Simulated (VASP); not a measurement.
ScAlN2:

```
Sc Al N
1.0
     1.51847    0.87669    4.91539
    -1.51847    0.87669    4.91539
     0.00000   -1.75337    4.91539
Sc Al N
1 1 2
Direct
  0.00000 0.00000 0.00000
  0.50000 0.50000 0.50000
  0.24331 0.24331 0.24331
  0.75669 0.75669 0.75669
```

Base run:

* Program: VASP 6.6.1
* Functional: PBE
* Potentials or basis: VASP PAW PBE potentials, release 64 (Sc_sv, Al, N)
* Cutoff: 600 eV
* k mesh: 6 × 6 × 6
* Occupations: gaussian, width 0.01 eV
* Spin: no spin polarisation

Its results: band gap on the k mesh 0.73 eV (least direct gap 2.58 eV); pressure 4.2 GPa; largest force 0.026 eV/Å.

Question: The run is repeated on the same cell with these changes: functional from PBE to r2SCAN; cutoff from 600 eV to 660 eV; k mesh from 6 × 6 × 6 to 4 × 4 × 4. What comes out?

Answer: Band gap on the k mesh 1.16 eV (least direct gap 3.06 eV); pressure 1.1 GPa; largest force 0.123 eV/Å.

Several settings changed at once.

Caveats: some runs use coarse meshes; the cell stands under pressure (at least some runs); semilocal functionals underestimate gaps, and a narrow one can read as zero (at least some runs); the PAW data sets were made with another functional, which shifts forces and pressure a little (at least some runs).

A k mesh can miss the band edges.

Wall times with 4 atoms in the input: PBE single point, 1.9 min on one MPI rank of AMD EPYC (Zen 3); r2SCAN single point, 3.6 min on one MPI rank of Intel Xeon 8481C. Launch command: `mpirun -np 1 vasp_std > vasp.out`. Each time covers all that its run computed. The hosts were shared with other jobs.
